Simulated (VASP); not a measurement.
# SiO2 (P4_2/nmc) in VASP: single point with r2SCAN

Aim: the single point of SiO2 with r2SCAN.

Program: VASP 6.6.1. These are calculated values, not measurements. Logs are shortened: lines on timing, memory, paths and dates and some standing lists are left out, and cuts for length are marked.

### Step 1. The cell of the first run

Symmetry: P4_2/nmc, No. 137, tetragonal system. Conventional cell: a = 3.089 Å, b = 3.089 Å, c = 4.493 Å, α = 90.00°, β = 90.00°, γ = 90.00°. Si (site symmetry -4m2) has 8 O at 1.78 to 2.06 Å within 2.4 Å. O (site symmetry 2mm) has 4 Si at 1.78 to 2.06 Å and 6 O at 2.24 to 2.25 Å within 2.4 Å.

### Step 2. Single point, r2SCAN

File POSCAR:

```
SiO2
1.0
    3.0887916659      0.0000000000      0.0000000000
    0.0000000000      3.0887916659      0.0000000000
    0.0000000000      0.0000000000      4.4928054746
Si O
2 4
Direct
    0.5000000000      0.5000000000      0.5000000000
    0.0000000000      0.0000000000      0.0000000000
    0.0000000000      0.5000000000      0.6961635351
    0.5000000000      0.0000000000      0.8038364649
    0.5000000000      0.0000000000      0.3038364649
    0.0000000000      0.5000000000      0.1961635351
```

File INCAR.step1:

```
PREC = Accurate
ENCUT = 520
ISMEAR = 0
SIGMA = 0.1
LREAL = False
LASPH = True
NELM = 60
NBANDS = 25
GGA = PE
ALGO = Normal
EDIFF = 1E-4
LWAVE = True
LCHARG = False
```

File INCAR.step2:

```
PREC = Accurate
ENCUT = 520
EDIFF = 1E-6
ISMEAR = 0
SIGMA = 0.1
LREAL = False
LASPH = True
NELM = 60
ALGO = Normal
ISIF = 2
LWAVE = False
LCHARG = True
METAGGA = R2SCAN
LMIXTAU = True
LELF = True
LVHAR = True
NBANDS = 25
ISTART = 1
```

File KPOINTS:

```
Automatic mesh
0
Gamma
  6 6 4
```

Potentials or basis: VASP PAW PBE potentials, release 64 (Si, O).

Command:

```
$ cat potpaw_PBE.64/Si/POTCAR potpaw_PBE.64/O/POTCAR > POTCAR
$ cp INCAR.step1 INCAR
$ mpirun -np 1 vasp_std > vasp.out
$ cp INCAR.step2 INCAR
$ mpirun -np 1 vasp_std > vasp.out
```

OUTCAR:

```text
PREC = Accurate
   ENCUT = 520
   EDIFF = 1E-6
   ISMEAR = 0
   LREAL = False
   LASPH = True
   NELM = 60
   ISIF = 2
   METAGGA = R2SCAN
   ISTART = 1

 ion  position               nearest neighbor table
   1  0.500  0.500  0.500-   3 1.78   5 1.78   5 1.78   3 1.78   4 2.06   4 2.06   6 2.06   6 2.06
                             2 3.13   2 3.13   2 3.13   2 3.13   2 3.13   2 3.13   2 3.13   2 3.13
   2  0.000  0.000  0.000-   4 1.78   6 1.78   6 1.78   4 1.78   3 2.06   5 2.06   3 2.06   5 2.06
                             1 3.13   1 3.13   1 3.13   1 3.13   1 3.13   1 3.13   1 3.13   1 3.13
   3  0.000  0.500  0.696-   1 1.78   1 1.78   2 2.06   2 2.06
   4  0.500  0.000  0.804-   2 1.78   2 1.78   1 2.06   1 2.06
   5  0.500  0.000  0.304-   1 1.78   1 1.78   2 2.06   2 2.06
   6  0.000  0.500  0.196-   2 1.78   2 1.78   1 2.06   1 2.06

  LATTYP: Found a simple tetragonal cell.
 ALAT       =     3.0887916659
 C/A-ratio  =     1.4545511516

  Lattice vectors:

 A1 = (   3.0887916659,   0.0000000000,   0.0000000000)
 A2 = (   0.0000000000,   3.0887916659,   0.0000000000)
 A3 = (   0.0000000000,   0.0000000000,   4.4928054746)

Analysis of symmetry for initial positions (statically):
=====================================================================
 Subroutine PRICEL returns:
 Original cell was already a primitive cell.

 Routine SETGRP: Setting up the symmetry group for a
 simple tetragonal supercell.

 Subroutine GETGRP returns: Found 16 space group operations
 (whereof  8 operations were pure point group operations)
 out of a pool of 16 trial point group operations.

The static configuration has the point symmetry D_2d.
 The point group associated with its full space group is D_4h.

Analysis of symmetry for dynamics (positions and initial velocities):
=====================================================================
 Subroutine PRICEL returns:
 Original cell was already a primitive cell.

 Routine SETGRP: Setting up the symmetry group for a
 simple tetragonal supercell.

 Subroutine GETGRP returns: Found 16 space group operations
 (whereof  8 operations were pure point group operations)
 out of a pool of 16 trial point group operations.

The dynamic configuration has the point symmetry D_2d.
 The point group associated with its full space group is D_4h.

 Subroutine INISYM returns: Found 16 space group operations
 (whereof  8 operations are pure point group operations),
 and found     1 'primitive' translations

----------------------------------------------------------------------------------------

                                     Primitive cell

  volume of cell :      42.8642

  direct lattice vectors                    reciprocal lattice vectors
     3.088791666  0.000000000  0.000000000     0.323751197  0.000000000  0.000000000
     0.000000000  3.088791666  0.000000000     0.000000000  0.323751197  0.000000000
     0.000000000  0.000000000  4.492805475     0.000000000  0.000000000  0.222578076

  length of vectors
     3.088791666  3.088791666  4.492805475     0.323751197  0.323751197  0.222578076

  position of ions in fractional coordinates (direct lattice)
     0.500000000  0.500000000  0.500000000
     0.000000000  0.000000000  0.000000000
     0.000000000  0.500000000  0.696163535
     0.500000000  0.000000000  0.803836465
     0.500000000  0.000000000  0.303836465
     0.000000000  0.500000000  0.196163535

  ion indices of the primitive-cell ions
   primitive index   ion index
                 1           1
                 2           2
                 3           3
                 4           4
                 5           5
                 6           6

----------------------------------------------------------------------------------------

 KPOINTS: Automatic mesh

Automatic generation of k-mesh.
 Grid dimensions read from file:
 generate k-points for:    6    6    4

 Generating k-lattice:

  Cartesian coordinates                     Fractional coordinates (reciprocal lattice)
     0.053958533  0.000000000  0.000000000     0.166666667  0.000000000  0.000000000
     0.000000000  0.053958533  0.000000000     0.000000000  0.166666667  0.000000000
     0.000000000  0.000000000  0.055644519     0.000000000  0.000000000  0.250000000

  Length of vectors
     0.053958533  0.053958533  0.055644519

  Shift w.r.t. Gamma in fractional coordinates (k-lattice)
     0.000000000  0.000000000  0.000000000

 Subroutine IBZKPT returns following result:
 ===========================================

 Found     30 irreducible k-points:

 Following reciprocal coordinates:
            Coordinates               Weight
  0.000000  0.000000  0.000000      1.000000
  0.166667  0.000000  0.000000      4.000000
  0.333333  0.000000  0.000000      4.000000
  0.500000  0.000000  0.000000      2.000000
  0.166667  0.166667  0.000000      4.000000
  0.333333  0.166667  0.000000      8.000000
[... 16 lines left out ...]
  0.333333  0.000000  0.500000      4.000000
  0.500000  0.000000  0.500000      2.000000
 [... further k-points ...]
   k-points           NKPTS =     30   k-points in BZ     NKDIM =     30   number of bands    NBANDS=     25
   number of dos      NEDOS =    301   number of ions     NIONS =      6
   total plane-waves  NPLWV =  20736
   dimension x,y,z NGX =    24 NGY =   24 NGZ =   36
   dimension x,y,z NGXF=    48 NGYF=   48 NGZF=   72
   ions per type =               2   4
   NGX,Y,Z   is equivalent  to a cutoff of  12.92, 12.92, 13.32 a.u.
   NGXF,Y,Z  is equivalent  to a cutoff of  25.83, 25.83, 26.64 a.u.
 SYSTEM =  unknown system
   PREC   = accura    normal or accurate (medium, high low for compatibility)
   ISTART =      1    job   : 0-new  1-cont  2-samecut
   ICHARG =      0    charge: 1-file 2-atom 10-const
   ISPIN  =      1    spin polarized calculation?
   LNONCOLLINEAR =      F non collinear calculations
   LSORBIT =      F    spin-orbit coupling
   LASPH  =      T    aspherical Exc in radial PAW
   ENCUT  =  520.0 eV  38.22 Ry    6.18 a.u.   5.74  5.74  8.35*2*pi/ulx,y,z
   NELM   =     60;   NELMIN=  2; NELMDL=  0     # of ELM steps
   EDIFF  = 0.1E-05   stopping-criterion for ELM
   LREAL  =      F    real-space projection
   EDIFFG = 0.1E-04   stopping-criterion for IOM
   NSW    =      0    number of steps for IOM
   IBRION =     -1    ionic relax: 0-MD 1-quasi-New 2-CG
   NFREE  =      0    steps in history (QN), initial steepest desc. (CG)
   ISIF   =      2    stress and relaxation
   ISYM   =      2    0-nonsym 1-usesym 2-fastsym
   POTIM  = 0.5000    time-step for ionic-motion
   TEBEG  =    0.0;   TEEND  =   0.0 temperature during run
   PSTRESS=    0.0 pullay stress
   NELECT =      32.0000    total number of electrons
   NUPDOWN=      -1.0000    fix difference up-down
   EMIN   =  10.00;   EMAX   =-10.00  energy-range for DOS
   EFERMI =   0.00;   METHOD = LEGACY
   ISMEAR =     0;   SIGMA  =   0.10  broadening in eV -4-tet -1-fermi 0-gaus
   EFERMI_NEDOS =   21; number of points for ismear=-14 and -15
   IALGO  =     38    algorithm
   IMIX   =      4    mixing-type and parameters
     AMIX     =   0.40;   BMIX     =  1.00
     AMIX_MAG =   1.60;   BMIX_MAG =  1.00
  volume/ion in A,a.u.               =       7.14        48.21
  Fermi-wavevector in a.u.,A,eV,Ry     =   1.485114  2.806459 30.008526  2.205564
  Thomas-Fermi vector in A             =   2.598566
   LORBIT       =      0    0 simple, 1 ext, 2 COOP (PROOUT), +10 PAW based schemes
   METAGGA = R2SCAN    functional components
   LHFCALC =     F    Hartree Fock is set to
   AEXX    =    0.0000 exact exchange contribution
   IVDW    =     0    specifies the selected vdW correction
   LEPSILON=     F    determine dielectric tensor
   LRPA    =     F    only Hartree local field effects (RPA)
 non-spin polarized calculation
 Gauss-broadening in eV      SIGMA  =   0.10
  energy-cutoff  :      520.00
  volume of cell :       42.86
 maximum number of plane-waves:      1192
 NGX is ok and might be reduce to    24

 number of electron      32.0000019 magnetization

 Free energy of the ion-electron system (eV)
  ---------------------------------------------------
  ext. energy  EPLUGINS =         0.00000000
  ---------------------------------------------------
  free energy    TOTEN  =       -53.32135516 eV

  energy without entropy =      -53.32135516  energy(sigma->0) =      -53.32135516

 E-fermi :   9.8164     XC(G=0): -13.5107

 val. band max:        9.3070213694   @ k =   0.0000   0.0000   0.5000
 cond. band min:      13.7710889454   @ k =   0.0000   0.0000   0.0000
 fundamental gap:      4.4640675761
 Fermi energy:         9.8163990435

 k-point     1 :       0.0000    0.0000    0.0000
  band No.  band energies     occupation
      1     -14.5860      2.00000
      2     -11.4282      2.00000
      3      -9.0891      2.00000
      4      -8.2406      2.00000
      5      -0.2770      2.00000
      6       1.3154      2.00000
[... 17 lines left out ...]
     24      24.4947      0.00000
     25      25.8893      0.00000

 k-point     2 :       0.1667    0.0000    0.0000
  band No.  band energies     occupation
      1     -14.2918      2.00000
      2     -11.2016      2.00000
      3      -9.5477      2.00000
      4      -8.3773      2.00000
      5      -0.5578      2.00000
      6       1.5652      2.00000
[... 17 lines left out ...]
     24      24.8186      0.00000
     25      25.0684      0.00000

 k-point     3 :       0.3333    0.0000    0.0000
  band No.  band energies     occupation
      1     -13.4456      2.00000
      2     -10.7301      2.00000
      3     -10.5686      2.00000
      4      -8.8643      2.00000
      5      -0.6398      2.00000
      6       1.4379      2.00000
[... 17 lines left out ...]
     24      23.9912      0.00000
     25      24.1861      0.00000

 k-point     4 :       0.5000    0.0000    0.0000
  band No.  band energies     occupation
      1     -12.1722      2.00000
      2     -12.1722      2.00000
      3      -9.6906      2.00000
      4      -9.6906      2.00000
      5       0.0808      2.00000
      6       0.0808      2.00000
[... 17 lines left out ...]
     24      23.1115      0.00000
     25      24.2955      0.00000

 k-point     5 :       0.1667    0.1667    0.0000
  band No.  band energies     occupation
      1     -14.0087      2.00000
      2     -10.9872      2.00000
      3      -9.8572      2.00000
      4      -8.4864      2.00000
      5      -0.7277      2.00000
      6       0.7818      2.00000
[... 17 lines left out ...]
     24      24.4913      0.00000
     25      25.2516      0.00000

 k-point     6 :       0.3333    0.1667    0.0000
  band No.  band energies     occupation
      1     -13.2027      2.00000
      2     -10.7679      2.00000
      3     -10.3955      2.00000
      4      -8.8841      2.00000
      5      -0.7729      2.00000
      6       0.7462      2.00000
[... 17 lines left out ...]
     24      24.4608      0.00000
     25      25.0707      0.00000
[... 393 lines left out ...]
 k-point    21 :       0.0000    0.0000    0.5000
  band No.  band energies     occupation
      1     -13.3691      2.00000
      2     -13.3691      2.00000
      3      -8.4735      2.00000
      4      -8.4735      2.00000
      5       1.9237      2.00000
      6       1.9237      2.00000
[... 17 lines left out ...]
     24      23.5055      0.00000
     25      25.8018      0.00000

 k-point    22 :       0.1667    0.0000    0.5000
  band No.  band energies     occupation
      1     -13.0971      2.00000
      2     -13.0894      2.00000
      3      -8.8618      2.00000
      4      -8.8287      2.00000
      5       1.3214      2.00000
      6       2.1875      2.00000
[... 17 lines left out ...]
     24      23.4401      0.00000
     25      25.6875      0.00000

 k-point    23 :       0.3333    0.0000    0.5000
  band No.  band energies     occupation
      1     -12.3210      2.00000
      2     -12.2917      2.00000
      3      -9.8788      2.00000
      4      -9.8108      2.00000
      5       1.1569      2.00000
      6       2.8512      2.00000
[... 17 lines left out ...]
     24      23.1897      0.00000
     25      25.3186      0.00000

 k-point    24 :       0.5000    0.0000    0.5000
  band No.  band energies     occupation
      1     -11.2438      2.00000
      2     -11.2438      2.00000
      3     -11.0216      2.00000
      4     -11.0216      2.00000
      5       1.8752      2.00000
      6       1.8752      2.00000
[... 17 lines left out ...]
     24      22.8099      0.00000
     25      25.7985      0.00000

 [... further k-points ...]

------------------------ aborting loop because EDIFF is reached ----------------------------------------

  FORCE on cell =-STRESS in cart. coord.  units (eV):
  Direction    XX          YY          ZZ          XY          YZ          ZX
  --------------------------------------------------------------------------------------
  -------------------------------------------------------------------------------------
  Total        4.2774929      4.2774929     13.1422409      0.0000000      0.0000000     -0.0000000
  in kB      159.8840094    159.8840094    491.2303119      0.0000000      0.0000000     -0.0000000
  external PRESSURE =     270.3327769 kB  Pullay stress =       0.0000000 kB

 VOLUME and BASIS-vectors are now :
 -----------------------------------------------------------------------------
  energy-cutoff  :      520.00
  volume of cell :       42.86
      direct lattice vectors                 reciprocal lattice vectors
     3.088791666  0.000000000  0.000000000     0.323751197  0.000000000  0.000000000
     0.000000000  3.088791666  0.000000000     0.000000000  0.323751197  0.000000000
     0.000000000  0.000000000  4.492805475     0.000000000  0.000000000  0.222578076

 POSITION                                       TOTAL-FORCE (eV/Angst)
 -----------------------------------------------------------------------------------
      1.54440      1.54440      2.24640         0.000000     -0.000000      0.000000
      0.00000      0.00000      0.00000         0.000000      0.000000      0.000000
      0.00000      1.54440      3.12773         0.000000      0.000000     -2.719950
      1.54440      0.00000      3.61148        -0.000000     -0.000000      2.719950
      1.54440      0.00000      1.36508        -0.000000     -0.000000      2.719950
      0.00000      1.54440      0.88132         0.000000      0.000000     -2.719950
 -----------------------------------------------------------------------------------
    total drift:                                0.000000      0.000000     -0.000000

  FREE ENERGIE OF THE ION-ELECTRON SYSTEM (eV)
  ---------------------------------------------------
  free  energy   TOTEN  =       -53.3213551586 eV

  energy  without entropy=      -53.3213551586  energy(sigma->0) =      -53.32135516
```

It took 2 min on 1 thread of AMD EPYC 7R43 (Zen 3), shared host; peak memory 0.13 GiB.

Results:

* Free energy: -53.3214 eV
* Pressure: 27.0 GPa
* Largest force: 2.720 eV/Å
* Band gap on the k mesh: 4.46 eV (least direct gap 4.52 eV)

Forces on the atoms (eV/Å):
```
Si   0.000  0.000  0.000
Si   0.000  0.000  0.000
O    0.000  0.000 -2.720
O    0.000  0.000  2.720
O    0.000  0.000  2.720
O    0.000  0.000 -2.720
```

Stress tensor (GPa, compression positive):
```
15.99  0.00  0.00
 0.00 15.99  0.00
 0.00  0.00 49.12
```

Caveat: the stress differs along the axes, from 16 to 49 GPa; the PAW data sets were made with another functional, which shifts forces and pressure a little. A k mesh can miss the band edges.
